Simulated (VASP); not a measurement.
Input of a VASP 6.6.1 run:

The input INCAR:

```
ALGO = Normal
EDIFF = 1E-7
EDIFFG = -0.08
ENCUT = 600
GGA = PE
GGA_COMPAT = F
IBRION = 2
ISIF = 3
ISMEAR = 0
LASPH = T
LCHARG = F
LMAXMIX = 6
LREAL = F
LWAVE = F
NELM = 200
NELMIN = 4
NSW = 36
PREC = Accurate
SIGMA = 0.2
```

Contents of KPOINTS:

```
k-points
0
Gamma
  4 4 3
```

The input POSCAR:

```
Ho2Sb2N
1.0
    4.3274606100      0.0000000000      0.0000000000
   -2.1637303000      3.7476908200      0.0000000000
    0.0000000000      0.0000000000      7.2095602900
Ho Sb N
2 2 1
Direct
    0.6666666700      0.3333333300      0.6723608700
    0.6666666700      0.3333333300      0.3276391300
    0.0000000000      0.0000000000      0.0000000000
    0.0000000000      0.0000000000      0.5000000000
    0.6666666700      0.3333333300      0.0000000000
```

Potentials or basis: VASP PAW PBE potentials, release 64 (Ho_3, Sb, N), 4f in core.

Launch:

```console
$ cat potpaw_PBE.64/Ho_3/POTCAR potpaw_PBE.64/Sb/POTCAR potpaw_PBE.64/N/POTCAR > POTCAR
$ mpirun -np 1 vasp_std > vasp.out
```

(1) Predict the band gap on the k mesh.

(2) Estimate the relaxed volume.

(3) Predict the space group after relaxing (to 0.1 Å).

Answers

(1) zero (an odd number of electrons rules out a gap without spin polarisation).

(2) 26.22 Å³/atom.

(3) P-6m2 (No. 187).

Caveat: the k points lie up to 0.42 Å⁻¹ apart in the final cell, too coarse for converged energies and pressures of a metal; spin-orbit coupling is left out, which moves the levels of the heavy elements; the 4f electrons are frozen in the core, so they carry no moment and show no levels; the run has no spin polarisation.

Time and hardware: the PBE cell relaxation behind this (5 atoms in its input) took 4.6 min of wall time on one MPI rank of Intel Xeon Platinum 8488C (Sapphire Rapids). The host was shared with other jobs.
